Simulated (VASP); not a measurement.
# CdSnO2 (P4mm) in VASP: a series of runs, part 2 of 2

VASP 6.6.1.

## 3. Single point, PBE

This run uses another cell than the first one, of 19.05 Å³/atom.

File INCAR:

```
  ALGO = Normal
  EDIFF = 1E-6
  ENCUT = 520
  GGA = PE
  ISIF = 2
  ISMEAR = 0
  LASPH = True
  LCHARG = False
  LREAL = False
  LWAVE = False
  NBANDS = 27
  NELM = 60
  PREC = Accurate
  SIGMA = 0.02
```

File KPOINTS:

```
k-points
0
Gamma
  8 8 6
```

File POSCAR:

```
CdSnO2
1.0
    4.0219007824      0.0000000000      0.0000000000
    0.0000000000      4.0219007824      0.0000000000
    0.0000000000      0.0000000000      4.7098503520
Cd Sn O
1 1 2
Direct
    0.0000000000      0.0000000000      0.0993220633
    0.5000000000      0.5000000000      0.6865412318
    0.5000000000      0.0000000000      0.8974722125
    0.0000000000      0.5000000000      0.8974722125
```

Potentials or basis: VASP PAW PBE potentials, release 64 (Cd, Sn_d, O).

Command:

```bash
$ cat potpaw_PBE.64/Cd/POTCAR potpaw_PBE.64/Sn_d/POTCAR potpaw_PBE.64/O/POTCAR > POTCAR
$ mpirun -np 1 vasp_std > vasp.out
```

OUTCAR:

```text
EDIFF = 1E-6
   ENCUT = 520
   GGA = PE
   ISIF = 2
   ISMEAR = 0
   LASPH = True
   LREAL = False
   NELM = 60
   PREC = Accurate

 ion  position               nearest neighbor table
   1  0.000  0.000  0.099-   3 2.22   4 2.22   4 2.22   3 2.22   2 3.44   2 3.44   2 3.44   2 3.44

   2  0.500  0.500  0.687-   3 2.24   4 2.24   3 2.24   4 2.24   1 3.44   1 3.44   1 3.44   1 3.44

   3  0.500  0.000  0.897-   1 2.22   1 2.22   2 2.24   2 2.24
   4  0.000  0.500  0.897-   1 2.22   1 2.22   2 2.24   2 2.24

  LATTYP: Found a simple tetragonal cell.
 ALAT       =     4.0219007824
 C/A-ratio  =     1.1710508555

  Lattice vectors:

 A1 = (   4.0219007824,   0.0000000000,   0.0000000000)
 A2 = (   0.0000000000,   4.0219007824,   0.0000000000)
 A3 = (   0.0000000000,   0.0000000000,   4.7098503520)

Analysis of symmetry for initial positions (statically):
=====================================================================
 Subroutine PRICEL returns:
 Original cell was already a primitive cell.

[... 171 lines left out ...]

  energy without entropy =      -18.42415934  energy(sigma->0) =      -18.42415934

 E-fermi :   2.9197     XC(G=0):  -9.5603

 val. band max:        2.8057204886   @ k =   0.2500   0.0000   0.5000
 cond. band min:       3.6481695354   @ k =   0.0000   0.0000   0.5000
 fundamental gap:      0.8424490468
 Fermi energy:         2.9197164374

 k-point     1 :       0.0000    0.0000    0.0000
  band No.  band energies     occupation
      1     -17.8447      2.00000
      2     -17.6428      2.00000
      3     -17.6248      2.00000
      4     -17.6248      2.00000
      5     -17.5755      2.00000
      6     -15.2873      2.00000
[... 709 lines left out ...]
     26      12.8385      0.00000
     27      13.3015      0.00000

 [... further k-points ...]

------------------------ aborting loop because EDIFF is reached ----------------------------------------

  FORCE on cell =-STRESS in cart. coord.  units (eV):
  Direction    XX          YY          ZZ          XY          YZ          ZX
  --------------------------------------------------------------------------------------
  -------------------------------------------------------------------------------------
  Total        0.4026523      0.4026523      0.1750431      0.0000000      0.0000000      0.0000000
  in kB        8.4678080      8.4678080      3.6811689      0.0000000      0.0000000      0.0000000
  external PRESSURE =       6.8722616 kB  Pullay stress =       0.0000000 kB

 VOLUME and BASIS-vectors are now :
 -----------------------------------------------------------------------------
  energy-cutoff  :      520.00
  volume of cell :       76.19
      direct lattice vectors                 reciprocal lattice vectors
     4.021900782  0.000000000  0.000000000     0.248638655  0.000000000  0.000000000
     0.000000000  4.021900782  0.000000000     0.000000000  0.248638655  0.000000000
     0.000000000  0.000000000  4.709850352     0.000000000  0.000000000  0.212320971

 POSITION                                       TOTAL-FORCE (eV/Angst)
 -----------------------------------------------------------------------------------
      0.00000      0.00000      0.46779        -0.000000      0.000000      0.149450
      2.01095      2.01095      3.23351         0.000000     -0.000000     -0.049166
      2.01095      0.00000      4.22696         0.000000      0.000000     -0.050142
      0.00000      2.01095      4.22696         0.000000      0.000000     -0.050142
 -----------------------------------------------------------------------------------
    total drift:                                0.000000      0.000000      0.000959

  FREE ENERGIE OF THE ION-ELECTRON SYSTEM (eV)
  ---------------------------------------------------
  free  energy   TOTEN  =       -18.4241593350 eV

  energy  without entropy=      -18.4241593350  energy(sigma->0) =      -18.42415934
```

OSZICAR:

```text
N       E                     dE             d eps       ncg     rms          rms(c)
DAV:   1     0.387352640537E+03    0.38735E+03   -0.18836E+04  3291   0.179E+03
DAV:   2     0.272789369640E+02   -0.36007E+03   -0.34334E+03  3414   0.487E+02
DAV:   3    -0.211864862011E+02   -0.48465E+02   -0.47679E+02  3787   0.157E+02
DAV:   4    -0.229128546627E+02   -0.17264E+01   -0.17210E+01  3684   0.320E+01
DAV:   5    -0.229426886873E+02   -0.29834E-01   -0.29828E-01  3620   0.457E+00    0.141E+01
DAV:   6    -0.184707170614E+02    0.44720E+01   -0.16567E+01  4896   0.679E+01    0.891E+00
DAV:   7    -0.184882824601E+02   -0.17565E-01   -0.28803E+00  3321   0.124E+01    0.492E+00
DAV:   8    -0.184544392061E+02    0.33843E-01   -0.66138E-01  4068   0.535E+00    0.144E+00
DAV:   9    -0.184229912073E+02    0.31448E-01   -0.11695E-01  4745   0.318E+00    0.303E-01
DAV:  10    -0.184240233818E+02   -0.10322E-02   -0.12663E-02  3341   0.940E-01    0.182E-01
DAV:  11    -0.184241666704E+02   -0.14329E-03   -0.25167E-03  4212   0.420E-01    0.111E-01
DAV:  12    -0.184241504945E+02    0.16176E-04   -0.62960E-04  4109   0.229E-01    0.498E-02
DAV:  13    -0.184241566382E+02   -0.61436E-05   -0.55959E-05  3426   0.574E-02    0.133E-02
DAV:  14    -0.184241593898E+02   -0.27517E-05   -0.93682E-06  3535   0.192E-02    0.568E-03
DAV:  15    -0.184241593350E+02    0.54782E-07   -0.36058E-07  2737   0.564E-03
   1 F= -.18424159E+02 E0= -.18424159E+02  d E =-.914108E-18
```

Wall time 2.5 min (1 thread of Oxide Virtual Turin-like, shared host); peak memory 0.23 GiB.

Results:

```
Free energy            : -18.4242 eV
Pressure               : 0.7 GPa
Largest force          : 0.149 eV/Å
Band gap on the k mesh : 0.84 eV (least direct gap 1.30 eV)
```

Forces on the atoms (eV/Å):
```
Cd   0.000  0.000  0.149
Sn   0.000  0.000 -0.049
O    0.000  0.000 -0.050
O    0.000  0.000 -0.050
```

Levels at points of the mesh, in eV from the valence-band top:
```csv
k point,band 16,band 17,band 18,band 19,band 20,band 21,band 22,band 23
"(0.00, 0.00, 0.00)",-2.89,-1.51,-1.51,-1.28,2.10,4.28,6.46,6.46
"(0.50, 0.00, 0.00)",-2.82,-2.38,-2.21,-0.56,1.02,5.27,6.42,6.88
"(0.50, 0.50, 0.00)",-2.95,-1.38,-0.33,-0.28,2.75,2.75,2.79,6.92
"(0.00, 0.00, 0.50)",-1.50,-1.50,-1.34,-0.73,0.84,4.34,5.42,5.42
"(0.50, 0.00, 0.50)",-3.28,-2.70,-2.15,-0.04,1.85,4.22,5.29,6.61
"(0.50, 0.50, 0.50)",-3.30,-1.38,-0.88,-0.34,1.76,4.58,4.58,6.28
```

Caveat: spin-orbit coupling is left out, which moves the levels of the heavy elements. A k mesh can miss the band edges.

## 4. Single point, PBE

File INCAR:

```
SYSTEM = CdSnO2
PREC = Accurate
ENCUT = 520
EDIFF = 1E-6
ISMEAR = 0
SIGMA = 0.1
LREAL = .FALSE.
LASPH = .TRUE.
NELM = 80
ALGO = Normal
ISIF = 2
LWAVE = .FALSE.
LCHARG = .FALSE.
GGA = PE
NBANDS = 48
```

File KPOINTS:

```
regular mesh
0
G
  4 4 2
  0 0 0
```

File POSCAR:

```
CdSnO2
1.0
    0.0000000000      4.0219007824      0.0000000000
    0.0000000000      0.0000000000      4.7098503520
    8.0438015648      0.0000000000      0.0000000000
Cd Sn O
2 2 4
Direct
    0.0000000000      0.0993220633      0.5000000000
    0.0000000000      0.0993220633      0.0000000000
    0.5000000000      0.6865412318      0.2500000000
    0.5000000000      0.6865412318      0.7500000000
    0.0000000000      0.8974722125      0.2500000000
    0.0000000000      0.8974722125      0.7500000000
    0.5000000000      0.8974722125      0.0000000000
    0.5000000000      0.8974722125      0.5000000000
```

Command:

```bash
$ cat potpaw_PBE.64/Cd/POTCAR potpaw_PBE.64/Sn_d/POTCAR potpaw_PBE.64/O/POTCAR > POTCAR
$ mpirun -np 1 vasp_std > vasp.out
```

Wall time 3.4 min (1 thread of Oxide Virtual Turin-like, shared host); peak memory 0.27 GiB.

Results (log left out):

| Property | Result |
| --- | --- |
| Free energy | -36.8343 eV |
| Pressure | 0.8 GPa |
| Largest force | 0.133 eV/Å |
| Band gap on the k mesh | 0.84 eV |

Forces in eV/Å, atoms in the order of the input:
```
Cd   0.000  0.000  0.133
Cd   0.000  0.000  0.133
Sn   0.000  0.000 -0.070
Sn   0.000  0.000 -0.070
O    0.000  0.000 -0.031
O    0.000  0.000 -0.031
O    0.000  0.000 -0.032
O    0.000  0.000 -0.032
```

Stress tensor (GPa, compression positive):
```
0.94 0.00 0.00
0.00 0.94 0.00
0.00 0.00 0.39
```

Levels at points of the mesh, in eV from the valence-band top:
| k point | band 36 | band 37 | band 38 | band 39 | band 40 | band 41 |
| --- | --- | --- | --- | --- | --- | --- |
| (0.00, 0.00, 0.00) | -1.52 | -1.29 | -0.55 | 1.01 | 2.10 | 4.28 |
| (0.50, 0.00, 0.00) | -0.55 | -0.34 | -0.27 | 1.01 | 2.75 | 2.75 |
| (0.00, 0.50, 0.00) | -1.35 | -0.73 | -0.04 | 0.84 | 1.84 | 4.22 |
| (0.50, 0.50, 0.00) | -0.88 | -0.34 | -0.04 | 1.75 | 1.84 | 4.22 |
| (0.00, 0.00, 0.50) | -1.80 | -1.30 | -1.30 | 2.29 | 2.29 | 4.32 |
| (0.50, 0.00, 0.50) | -1.09 | -0.47 | -0.47 | 1.39 | 1.39 | 4.19 |
| (0.00, 0.50, 0.50) | -1.73 | 0.00 | 0.00 | 1.65 | 1.65 | 3.30 |
| (0.50, 0.50, 0.50) | -0.96 | -0.39 | -0.39 | 1.79 | 1.79 | 4.74 |

Caveat: spin-orbit coupling is left out, which moves the levels of the heavy elements. A k mesh can miss the band edges.

## 5. The runs side by side

| cell | k mesh | smearing | gap on the mesh (eV) | pressure (GPa) | largest force (eV/Å) |
| --- | --- | --- | --- | --- | --- |
| a = 4.021, b = 4.021, c = 4.542 Å, 4 atoms, atomic positions A | 3 × 3 × 3 | gaussian 0.15 eV | 1.66 | 0.7 | 0.15 |
| a = 4.022, b = 4.022, c = 4.710 Å, 4 atoms, atomic positions B | 8 × 8 × 6 | gaussian 0.02 eV | 0.84 | 0.7 | 0.15 |
| a = 4.022, b = 4.710, c = 8.044 Å, 8 atoms, atomic positions C | 4 × 4 × 2 | gaussian 0.1 eV | 0.84 | 0.8 | 0.13 |

Alike in all rows: task single point; level PBE; potentials or basis VASP PAW PBE potentials, release 64 (Cd, Sn_d, O); no spin polarisation; cutoff (eV) 520.

Caveats: some runs use coarse meshes; spin-orbit coupling is left out, which moves the levels of the heavy elements.

Total energies depend on the potentials used, so only differences within one code and one set of settings carry meaning.
